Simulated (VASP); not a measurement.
A run of VASP 6.6.1:

INCAR

```
SYSTEM = InAs
ALGO = Normal ; EDIFF = 1E-6
ENCUT = 500 ; GGA = PE
GGA_COMPAT = .FALSE. ; ISIF = 2
ISMEAR = 0 ; LASPH = .TRUE.
LCHARG = .FALSE. ; LREAL = .FALSE.
LWAVE = .FALSE. ; NBANDS = 16
NELM = 120 ; PREC = Accurate
SIGMA = 0.01
```

Contents of KPOINTS:

```
k-points
0
G
  6 6 6
  0 0 0
```

Contents of POSCAR:

```
InAs
1.0
    0.0000000000      3.0180000000      3.0180000000
    3.0180000000      0.0000000000      3.0180000000
    3.0180000000      3.0180000000      0.0000000000
In As
1 1
Direct
   -0.0165672631      0.0165672631      0.0165672631
    0.2500000000      0.2500000000      0.2500000000
```

Potentials or basis: VASP PAW PBE potentials, release 64 (In_d, As).

Run with:

```console
$ cat potpaw_PBE.64/In_d/POTCAR potpaw_PBE.64/As/POTCAR > POTCAR
$ mpirun -np 1 vasp_std > vasp.out
```

Hardware: 1 thread of Intel(R) Xeon(R) Platinum 8488C (Sapphire Rapids), on a shared host.

**Question.** Estimate the wall time of this run.

**Answer.** Wall time 40 s on 1 thread of Intel(R) Xeon(R) Platinum 8488C (Sapphire Rapids), with other jobs on the host, peak memory 0.19 GiB. Counts: scf iterations 12, k points 46.
